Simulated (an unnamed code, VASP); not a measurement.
**PtS2: VASP beside the unnamed code**

INCAR

```
  PREC = Accurate
  ENCUT = 520
  EDIFF = 1E-6
  ISMEAR = 0
  SIGMA = 0.05
  LREAL = F
  LASPH = T
  NELM = 60
  ALGO = Normal
  ISIF = 2
  LWAVE = F
  LCHARG = F
  LDIPOL = T
  IDIPOL = 3
  DIPOL = 0.5 0.5 0.395
  GGA = PE
  IVDW = 12
  NBANDS = 31
```

Contents of KPOINTS:

```
regular mesh
0
Gamma
  9 9 1
```

File POSCAR:

```
PtS2
1.0
    3.5415278079      0.0000000000      0.0000000000
   -1.7707639039      3.0670530498      0.0000000000
    0.0000000000      0.0000000000     22.4670615492
S Pt
4 2
Direct
    0.6666666667      0.3333333333      0.2002932155
    0.3333333333      0.6666666667      0.3108341854
    0.3333333333      1.0000000000      0.4795255824
    0.6666666667      0.6666666667      0.5900665523
    0.0000000000      0.0000000000      0.2555637004
    1.0000000000      1.3333333333      0.5347960674
```

Input for the unnamed code:

```yaml
crystal:
  lattice:
    - [3.5415278079, 0.0, 0.0]
    - [-1.7707639039, 3.0670530498, 0.0]
    - [0.0, 0.0, 22.4670615492]
  atoms:
    - { symbol: S, position: [0.6666666667, 0.3333333333, 0.2002932155] }
    - { symbol: Pt, position: [0.0, 0.0, 0.2555637004] }
    - { symbol: S, position: [0.3333333333, 0.6666666667, 0.3108341854] }
    - { symbol: S, position: [0.3333333333, 1.0, 0.4795255824] }
    - { symbol: Pt, position: [1.0, 1.3333333333, 0.5347960674] }
    - { symbol: S, position: [0.6666666667, 0.6666666667, 0.5900665523] }
basis:
  ecutwfc: 420
kpoints:
  mp_grid: { grid: [9, 9, 1] }
hamiltonian:
  xc: pbe
  pseudopotentials: { kind: paw, paw: { folder: soft_1 } }
  dispersion: d3bj
scf:
  occupations: { method: gaussian, width: 0.05 }
output:
  forces: true
  eigenvalues: true
efield:
  axis: 3
  dipole_correction: true
  ramp_width: 0.04
```

Alike in both runs: task single point; functional PBE; dispersion D3(BJ); k mesh 9 × 9 × 1; occupations gaussian, width 0.05 eV; no spin polarisation.

```csv
,VASP,unnamed code
version,VASP 6.6.1,unnamed code
potentials or method,"VASP PAW PBE potentials, release 64 (S, Pt)","scalar-relativistic, plane waves, PAW"
plane-wave cutoff (eV),520,420
valence electrons in the cell,44,60
```

```tsv
	VASP	unnamed code	unnamed code less VASP
gap on the k mesh at the Fermi level (eV)	1.58	1.57	-0.006
least direct gap on the mesh (eV)	1.66	1.65	-0.006
rms of the force components (eV/Å)	0.023	0.025	+0.0020
```

VASP's potentials hold 44 valence electrons a cell and the unnamed code's 60, so a difference there can come from the potentials and not from the codes.

Neither program's run includes spin-orbit coupling.

Run times:

|  | VASP | unnamed code |
| --- | --- | --- |
| wall time | not given | 40 s |
| run on | 1 core | 1 thread |
| processor | AMD EPYC 7R43 (Zen 3) | Arm Neoverse V2 |
| launch command | `mpirun -np 1 vasp_std > vasp.out` | `dft run input.yaml --threads 1 --pin off --max-ram 3072MiB --backend cpu --events-out ev --progress --plain --runs-dir out` |

Each run was timed once on a host shared with other jobs, which can slow it. A run may also have computed things that aren't shown. The unnamed code was a development build.
